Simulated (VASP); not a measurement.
Set up this calculation in VASP 6.6.1, as the native input.

- Task: single point
- Functional: r2SCAN
- Potentials or basis: VASP PAW PBE potentials, release 64 (Ni, O)
- Cutoff: 520 eV
- k mesh: 10 × 10 × 10
- Occupations: gaussian, width 0.05 eV
- Spin: collinear spin, antiferromagnetic start
- Starting moments: [1.72, -1.72, 0.0, 0.0] μB
- Dipole correction: no
- Further INCAR settings: ALGO = Normal; EDIFF = 1e-06; NBANDS = 28

NiO:

```
CELL_PARAMETERS angstrom
0.00000 1.67917 4.72644
-1.45420 -0.83958 4.72644
1.45420 -0.83958 4.72644
ATOMIC_POSITIONS crystal
Ni 0.50000 0.50000 0.50000
Ni 0.00000 0.00000 0.00000
O 0.25000 0.25000 0.25000
O 0.75000 0.75000 0.75000
```

The input as run:

POSCAR

```
NiO
1.0
    0.0000000000      1.6791659998      4.7264416169
   -1.4542004131     -0.8395830001      4.7264416168
    1.4542004131     -0.8395830001      4.7264416168
Ni O
2 2
Direct
    0.5000000000     -0.5000000000      0.5000000000
    1.0000000000      0.0000000000      1.0000000000
    0.2500000000      0.2500000000      0.2500000000
    0.7500000000      0.7500000000      0.7500000000
```

INCAR.step1

```
SYSTEM = NiO
ALGO     = Normal         ! electronic algorithm
EDIFF    = 1E-4           ! SCF threshold, eV
ENCUT    = 520            ! plane-wave cutoff, eV
GGA      = PE             ! functional
ISMEAR   = 0              ! smearing method
ISPIN    = 2              ! spin polarisation
LASPH    = .True.         ! aspherical terms in the spheres
LCHARG   = .False.        ! write CHGCAR
LMAXMIX  = 4              ! l up to which the mixer works
LREAL    = .False.        ! projectors in reciprocal space
LWAVE    = .True.         ! write WAVECAR
MAGMOM   = 1.72 -1.72 0 0 ! initial moments
NBANDS   = 28             ! bands
NELM     = 150            ! most SCF steps
PREC     = Accurate       ! precision mode
SIGMA    = 0.05           ! smearing width, eV
```

INCAR.step2

```
SYSTEM = NiO
ALGO     = Normal         ! electronic algorithm
EDIFF    = 1E-6           ! SCF threshold, eV
ENCUT    = 520            ! plane-wave cutoff, eV
ISIF     = 2              ! what is computed and relaxed
ISMEAR   = 0              ! smearing method
ISPIN    = 2              ! spin polarisation
ISTART   = 1            
LASPH    = .True.         ! aspherical terms in the spheres
LCHARG   = .False.        ! write CHGCAR
LMAXMIX  = 4              ! l up to which the mixer works
LMIXTAU  = .True.       
LORBIT   = 11             ! projections on sites
LREAL    = .False.        ! projectors in reciprocal space
LWAVE    = .False.        ! write WAVECAR
MAGMOM   = 1.72 -1.72 0 0 ! initial moments
METAGGA  = R2SCAN         ! meta-GGA
NBANDS   = 28             ! bands
NELM     = 150            ! most SCF steps
PREC     = Accurate       ! precision mode
SIGMA    = 0.05           ! smearing width, eV
```

KPOINTS

```
k-points
0
Gamma
  10 10 10
  0 0 0
```

Potentials or basis: VASP PAW PBE potentials, release 64 (Ni, O).

The run is started by

```bash
$ cat potpaw_PBE.64/Ni/POTCAR potpaw_PBE.64/O/POTCAR > POTCAR
$ cp INCAR.step1 INCAR
$ mpirun -np 1 vasp_std > vasp.out
$ cp INCAR.step2 INCAR
$ mpirun -np 1 vasp_std > vasp.out
```

It gave:

- Pressure: 9.8 GPa
- Band gap on the k mesh: 2.32 eV
- Net moment: 0.00 μB per cell
- Site moments: Ni +1.54, -1.54; O +0.00 μB
- Valence electrons inside the program's atomic spheres: Ni 9.05; O 5.07

Caveat: the cell stands under pressure; the PAW data sets were made with another functional, which shifts forces and pressure a little.

Wall time 76 min on 1 thread of Oxide Virtual Turin-like Processor, on a shared host, peak memory 0.38 GiB.
